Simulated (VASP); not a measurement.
A run of VASP 6.6.1:

POSCAR

```
CuPt
1.0
    1.3465779345      0.7774471330      4.2056976028
   -1.3465779345      0.7774471330      4.2056976028
    0.0000000000     -1.5548942659      4.2056976028
Cu Pt
1 1
Direct
    0.0000000000      0.0000000000      0.0000000000
    0.5000000000      0.5000000000      0.5000000000
```

The input INCAR.step1:

```
PREC = Accurate
ENCUT = 520
ISMEAR = 0
SIGMA = 0.1
LREAL = F
LASPH = T
NELM = 100
NBANDS = 18
GGA = PE
ALGO = Normal
EDIFF = 1E-4
LWAVE = T
LCHARG = F
```

Contents of INCAR.step2:

```
PREC = Accurate
ENCUT = 520
EDIFF = 1E-7
ISMEAR = 0
SIGMA = 0.1
LREAL = F
LASPH = T
NELM = 100
ALGO = Normal
ISIF = 2
LWAVE = F
LCHARG = T
METAGGA = R2SCAN
LMIXTAU = T
LELF = T
LVHAR = T
NBANDS = 18
ISTART = 1
```

Contents of KPOINTS:

```
regular mesh
0
Gamma
  18 18 18
```

Potentials or basis: VASP PAW PBE potentials, release 64 (Cu, Pt).

Command:

```bash
$ cat potpaw_PBE.64/Cu/POTCAR potpaw_PBE.64/Pt/POTCAR > POTCAR
$ cp INCAR.step1 INCAR
$ mpirun -np 1 vasp_std > vasp.out
$ cp INCAR.step2 INCAR
$ mpirun -np 1 vasp_std > vasp.out
```

Hardware: 1 thread of Intel Xeon 8259CL, on a shared host.

Estimate the wall time of this run.

It took 57 min on 1 thread of Intel Xeon 8259CL, on a shared host, peak memory 0.46 GiB. Counts: k points 580.
